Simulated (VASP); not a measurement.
YPt2:

```
Y Pt
1.0
     0.00000    3.79500    3.79500
     3.79500    0.00000    3.79500
     3.79500    3.79500    0.00000
Y Pt
2 4
Direct
  0.00000 0.00000 0.00000
  0.25000 0.25000 0.25000
  0.62500 0.62500 0.62500
  0.12500 0.62500 0.62500
  0.62500 0.62500 0.12500
  0.62500 0.12500 0.62500
```

Base run:

| Property | Result |
| --- | --- |
| Program | VASP 6.6.1 |
| Functional | PBEsol |
| Potentials or basis | VASP PAW PBE potentials, release 64 (Y_sv, Pt) |
| Cutoff | 500 eV |
| k mesh | 4 × 4 × 4 |
| Occupations | methfessel-paxton, width 0.05 eV |
| Spin | no spin polarisation |

Its results: band gap on the k mesh zero (bands 31 and 32 overlap by 0.75 eV); pressure 0.2 GPa.

The run is repeated on the same cell with these changes: k mesh from 4 × 4 × 4 to 3 × 3 × 3. What comes out?

Band gap on the k mesh zero (bands 31 and 32 overlap by 0.35 eV); pressure -1.0 GPa.

Caveats: some runs use coarse meshes; the PAW data sets were made with another functional, which shifts forces and pressure a little; spin-orbit coupling is left out, which moves the levels of the heavy elements.

Run times: of two timed runs behind this (PBEsol single point; inputs of 6 atoms), the shorter took 22 s of wall time and the longer 65 s, on one MPI rank of Intel Xeon 8481C. Launch command: `mpirun -np 1 vasp_std > vasp.out`. The hosts were shared, so the times are rough.
